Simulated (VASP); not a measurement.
# Zr3S (P6_322) in VASP: electric field gradients with PBEsol

Aim: the electric field gradients of Zr3S with PBEsol.

All numbers are computed with VASP 6.6.1; they aren't measurements. Logs are shortened: lines on timing, memory, paths and dates and some standing lists are left out, and cuts for length are marked.

**1. The cell of the first run**

It takes space group P6_322 (No. 182, hexagonal). The conventional cell has a = 5.859 Å, b = 5.859 Å, c = 5.681 Å, α = 90.00°, β = 90.00°, γ = 120.00°. Within 3.6 Å of Zr (site symmetry 2) lie 2 S at 2.45 Å and 12 Zr at 3.24 to 3.55 Å. Within 3.2 Å of S (site symmetry 32) lie 6 Zr at 2.45 Å.

**2. Electric field gradients, PBEsol**

INCAR

```
ALGO     = Normal         # electronic algorithm
EDIFF    = 1E-8           # SCF threshold, eV
ENCUT    = 520            # plane-wave cutoff, eV
GGA      = PS             # functional
ISIF     = 2              # what is computed and relaxed
ISMEAR   = -1             # smearing method
LASPH    = T              # aspherical terms in the spheres
LCHARG   = F              # write CHGCAR
LEFG     = T            
LREAL    = F              # projectors in reciprocal space
LWAVE    = F              # write WAVECAR
NBANDS   = 52             # bands
NELM     = 100            # most SCF steps
PREC     = Accurate       # precision mode
SIGMA    = 0.15           # smearing width, eV
```

KPOINTS

```
k-points
0
Gamma
  6 6 6
```

POSCAR

```
Zr3S
1.0
    5.8593835747      0.0000000000      0.0000000000
   -2.9296917874      5.0743750262      0.0000000000
    0.0000000000      0.0000000000      5.6813995844
Zr S
6 2
Direct
    0.3189635710      0.0000000000      0.0000000000
    0.3189635710      0.3189635710      0.5000000000
    0.0000000000      0.3189635710      0.0000000000
    0.6810364290      0.0000000000      0.5000000000
    0.6810364290      0.6810364290      0.0000000000
    0.0000000000      0.6810364290      0.5000000000
    0.3333333333      0.6666666667      0.2500000000
    0.6666666667      0.3333333333      0.7500000000
```

Potentials or basis: VASP PAW PBE potentials, release 64 (Zr_sv, S).

The run is started by

```console
> cat potpaw_PBE.64/Zr_sv/POTCAR potpaw_PBE.64/S/POTCAR > POTCAR
> mpirun -np 1 vasp_std > vasp.out
```

OUTCAR:

```text
EDIFF = 1E-8
   ENCUT = 520
   GGA = PS
   ISIF = 2
   ISMEAR = -1
   LASPH = T
   LREAL = F
   NELM = 100
   PREC = Accurate

 ion  position               nearest neighbor table
   1  0.319  0.000  0.000-   7 2.45   8 2.45   5 3.24   3 3.24   6 3.40   6 3.40   2 3.40   2 3.40
                             3 3.46   5 3.46   3 3.46   5 3.46   4 3.55   4 3.55
   2  0.319  0.319  0.500-   8 2.45   7 2.45   4 3.24   6 3.24   3 3.40   3 3.40   1 3.40   1 3.40
                             6 3.46   4 3.46   4 3.46   6 3.46   5 3.55   5 3.55
   3  0.000  0.319  0.000-   8 2.45   7 2.45   5 3.24   1 3.24   4 3.40   4 3.40   2 3.40   2 3.40
                             5 3.46   1 3.46   1 3.46   5 3.46   6 3.55   6 3.55
   4  0.681  0.000  0.500-   8 2.45   7 2.45   2 3.24   6 3.24   3 3.40   3 3.40   5 3.40   5 3.40
                             6 3.46   2 3.46   6 3.46   2 3.46   1 3.55   1 3.55
   5  0.681  0.681  0.000-   7 2.45   8 2.45   1 3.24   3 3.24   6 3.40   6 3.40   4 3.40   4 3.40
                             3 3.46   1 3.46   1 3.46   3 3.46   2 3.55   2 3.55
   6  0.000  0.681  0.500-   7 2.45   8 2.45   2 3.24   4 3.24   1 3.40   1 3.40   5 3.40   5 3.40
                             2 3.46   4 3.46   4 3.46   2 3.46   3 3.55   3 3.55
   7  0.333  0.667  0.250-   6 2.45   1 2.45   4 2.45   3 2.45   5 2.45   2 2.45
   8  0.667  0.333  0.750-   3 2.45   4 2.45   1 2.45   6 2.45   2 2.45   5 2.45

  LATTYP: Found a hexagonal cell.
 ALAT       =     5.8593835747
 C/A-ratio  =     0.9696241101

  Lattice vectors:

 A1 = (   5.8593835747,   0.0000000000,   0.0000000000)
 A2 = (  -2.9296917874,   5.0743750262,   0.0000000000)
 A3 = (   0.0000000000,   0.0000000000,   5.6813995844)

Analysis of symmetry for initial positions (statically):
=====================================================================
 Subroutine PRICEL returns:
 Original cell was already a primitive cell.

 Routine SETGRP: Setting up the symmetry group for a
 hexagonal supercell.

 Subroutine GETGRP returns: Found 12 space group operations
 (whereof  6 operations were pure point group operations)
 out of a pool of 24 trial point group operations.

The static configuration has the point symmetry D_3 .
 The point group associated with its full space group is D_6 .

Analysis of symmetry for dynamics (positions and initial velocities):
=====================================================================
 Subroutine PRICEL returns:
 Original cell was already a primitive cell.

 Routine SETGRP: Setting up the symmetry group for a
[... 1501 lines left out ...]
  -------------------------------------------------------------------------------------
  Total        0.1719837      0.1719837      0.1546720     -0.0000000      0.0000000      0.0000000
  in kB        1.6312032      1.6312032      1.4670080     -0.0000000      0.0000000      0.0000000
  external PRESSURE =       1.5764715 kB  Pullay stress =       0.0000000 kB

 VOLUME and BASIS-vectors are now :
 -----------------------------------------------------------------------------
  energy-cutoff  :      520.00
  volume of cell :      168.92
      direct lattice vectors                 reciprocal lattice vectors
     5.859383575  0.000000000  0.000000000     0.170666417  0.098534302  0.000000000
    -2.929691787  5.074375026  0.000000000     0.000000000  0.197068603  0.000000000
     0.000000000  0.000000000  5.681399584     0.000000000  0.000000000  0.176012967

 POSITION                                       TOTAL-FORCE (eV/Angst)
 -----------------------------------------------------------------------------------
      1.86893      0.00000      0.00000        -0.013147      0.000000     -0.000000
      0.93446      1.61854      2.84070        -0.006573     -0.011385     -0.000000
     -0.93446      1.61854      0.00000         0.006573     -0.011385     -0.000000
      3.99045      0.00000      2.84070         0.013147      0.000000      0.000000
      1.99523      3.45583      0.00000         0.006573      0.011385     -0.000000
     -1.99523      3.45583      2.84070        -0.006573      0.011385      0.000000
     -0.00000      3.38292      1.42035        -0.000000      0.000000     -0.000000
      2.92969      1.69146      4.26105        -0.000000      0.000000      0.000000
 -----------------------------------------------------------------------------------
    total drift:                               -0.000001     -0.000001      0.000000

  FREE ENERGIE OF THE ION-ELECTRON SYSTEM (eV)
  ---------------------------------------------------
  free  energy   TOTEN  =       -70.0525581337 eV

  energy  without entropy=      -69.6541583846  energy(sigma->0) =      -69.85335826

 Electric field gradients (V/A^2)
---------------------------------------------------------------------
 ion       V_xx      V_yy      V_zz      V_xy      V_xz      V_yz
---------------------------------------------------------------------
   1      12.273   -14.006     1.734     0.000     0.000    53.854
   2      -7.437     5.703     1.734    11.379   -46.639    26.927
   3      -7.437     5.703     1.734   -11.379   -46.639   -26.927
   4      12.273   -14.006     1.734     0.000    -0.000   -53.854
   5      -7.437     5.703     1.734    11.379    46.639   -26.927
   6      -7.437     5.703     1.734   -11.379    46.639    26.927
   7       1.629     1.629    -3.258    -0.000    -0.000    -0.000
   8       1.629     1.629    -3.258    -0.000     0.000     0.000
---------------------------------------------------------------------

 Electric field gradients after diagonalization (V/A^2)
 (convention: |V_zz| > |V_xx| > |V_yy|)
----------------------------------------------------------------------
 ion       V_xx      V_yy      V_zz     asymmetry (V_yy - V_xx)/ V_zz
----------------------------------------------------------------------
   1      48.290    12.273   -60.563       0.595
   2      48.290    12.273   -60.563       0.595
   3      48.290    12.273   -60.563       0.595
   4      48.290    12.273   -60.563       0.595
   5      48.290    12.273   -60.563       0.595
   6      48.290    12.273   -60.563       0.595
   7       1.629     1.629    -3.258       0.000
   8       1.629     1.629    -3.258       0.000
----------------------------------------------------------------------

           NMR quadrupolar parameters

 Cq : quadrupolar parameter    Cq=e*Q*V_zz/h
 eta: asymmetry parameters     (V_yy - V_xx)/ V_zz
 Q  : nuclear electric quadrupole moment in mb (millibarn)
----------------------------------------------------------------------
 ion       Cq(MHz)       eta       Q (mb)
----------------------------------------------------------------------
   1      -0.146       0.595       1.000
   2      -0.146       0.595       1.000
   3      -0.146       0.595       1.000
   4      -0.146       0.595       1.000
   5      -0.146       0.595       1.000
   6      -0.146       0.595       1.000
   7      -0.008       0.000       1.000
   8      -0.008       0.000       1.000
----------------------------------------------------------------------
```

OSZICAR:

```text
N       E                     dE             d eps       ncg     rms          rms(c)
DAV:   1     0.881289606518E+03    0.88129E+03   -0.44136E+04  2912   0.160E+03
DAV:   2     0.781891252704E+01   -0.87347E+03   -0.85304E+03  3372   0.471E+02
DAV:   3    -0.668891534258E+02   -0.74708E+02   -0.73423E+02  4460   0.107E+02
DAV:   4    -0.736313413766E+02   -0.67422E+01   -0.67171E+01  4432   0.282E+01
DAV:   5    -0.741071607003E+02   -0.47582E+00   -0.47564E+00  4080   0.591E+00    0.347E+01
DAV:   6    -0.703947036862E+02    0.37125E+01   -0.10381E+01  3204   0.130E+01    0.147E+01
DAV:   7    -0.700708838802E+02    0.32382E+00   -0.33537E+00  4088   0.650E+00    0.412E+00
DAV:   8    -0.700543207097E+02    0.16563E-01   -0.51222E-01  3600   0.234E+00    0.112E+00
DAV:   9    -0.700525375060E+02    0.17832E-02   -0.70078E-02  3656   0.891E-01    0.596E-01
DAV:  10    -0.700526056545E+02   -0.68149E-04   -0.17136E-02  3716   0.703E-01    0.986E-02
DAV:  11    -0.700525659065E+02    0.39748E-04   -0.62135E-04  3944   0.129E-01    0.809E-02
DAV:  12    -0.700525629282E+02    0.29783E-05   -0.25965E-05  4476   0.188E-02    0.614E-02
DAV:  13    -0.700525581923E+02    0.47359E-05   -0.28951E-05  3608   0.267E-02    0.949E-03
DAV:  14    -0.700525585403E+02   -0.34797E-06   -0.34305E-06  4016   0.617E-03    0.462E-03
DAV:  15    -0.700525583097E+02    0.23060E-06   -0.13543E-07  3112   0.139E-03    0.275E-03
DAV:  16    -0.700525581806E+02    0.12911E-06   -0.19171E-08  2424   0.686E-04    0.112E-03
DAV:  17    -0.700525581421E+02    0.38443E-07   -0.34340E-09  1944   0.338E-04    0.376E-04
DAV:  18    -0.700525581337E+02    0.84419E-08   -0.15304E-09  1872   0.176E-04
   1 F= -.70052558E+02 E0= -.69853358E+02  d E =-.398400E+00
```

stdout:

```text
POSCAR found type information on POSCAR ZrS
 POSCAR found :  2 types and       8 ions
 scaLAPACK will be used
 -----------------------------------------------------------------------------
|                                                                             |
|                                                                             |
|     You enforced a specific xc type in the INCAR file but a different       |
|     I HOPE YOU KNOW WHAT YOU ARE DOING!                                     |
|                                                                             |
 -----------------------------------------------------------------------------

 LDA part: xc-table for (Slater+PW92), standard interpolation
 POSCAR, INCAR and KPOINTS ok, starting setup
 FFT: planning ... GRIDC
 FFT: planning ... GRID_SOFT
 FFT: planning ... GRID
 WAVECAR not read
 entering main loop
ion   1

ion   2
     0.0000523    -1.6110210    -3.0012290    -0.5308548     5.1982812     0.9301234
     0.0000720    -1.6110210    -3.0012290    -0.5308548     5.1982811     0.9301234
     0.0000992    -1.6110210    -3.0012290    -0.5308548     5.1982811     0.9301234
     0.0001366    -1.6110209    -3.0012289    -0.5308548     5.1982810     0.9301234
[... 41 lines left out ...]
ion   7

ion   8
```

Wall time 3.3 min (1 thread of Intel Xeon Platinum 8488C (Sapphire Rapids), shared host); peak memory 0.39 GiB.

Results:

```yaml
Free_energy: -70.0526 eV
Pressure: 0.2 GPa
Largest_force: 0.013 eV/Å
Band_gap_on_the_k_mesh: zero (bands 42 and 43 overlap by 0.08 eV)
Largest_electric_field_gradient_by_atom: Zr -60.6; S -3.3 V/Å²
```

Forces in eV/Å, atoms in the order of the input:
```
Zr  -0.013  0.000  0.000
Zr  -0.007 -0.011  0.000
Zr   0.007 -0.011  0.000
Zr   0.013  0.000  0.000
Zr   0.007  0.011  0.000
Zr  -0.007  0.011  0.000
S    0.000  0.000  0.000
S    0.000  0.000  0.000
```

Levels at points of the mesh, in eV from the Fermi level:
```tsv
k point	band 39	band 40	band 41	band 42	band 43	band 44	band 45	band 46
(0.00, 0.00, 0.00)	-0.78	-0.47	-0.43	0.09	0.55	0.55	0.63	0.63
(0.50, 0.00, 0.00)	-0.91	-0.88	-0.75	-0.18	0.44	0.53	0.79	1.42
(0.00, 0.00, 0.50)	-0.68	-0.68	-0.48	-0.48	0.20	0.20	0.46	0.46
(0.50, 0.00, 0.50)	-1.03	-1.03	-0.37	-0.37	0.30	0.30	1.24	1.24
```

Electric field gradients, principal values (V/Å²):
```tsv
atom	least	middle	greatest (by size)
1 Zr	12.273	48.290	-60.563
2 Zr	12.273	48.290	-60.563
3 Zr	12.273	48.290	-60.563
4 Zr	12.273	48.290	-60.563
5 Zr	12.273	48.290	-60.563
6 Zr	12.273	48.290	-60.563
7 S	1.629	1.629	-3.258
8 S	1.629	1.629	-3.258
```

Caveat: without QUAD_EFG the Cq values of the log hold for a quadrupole moment of 1 mb, not for the nuclei; the PAW data sets were made with another functional, which shifts forces and pressure a little.
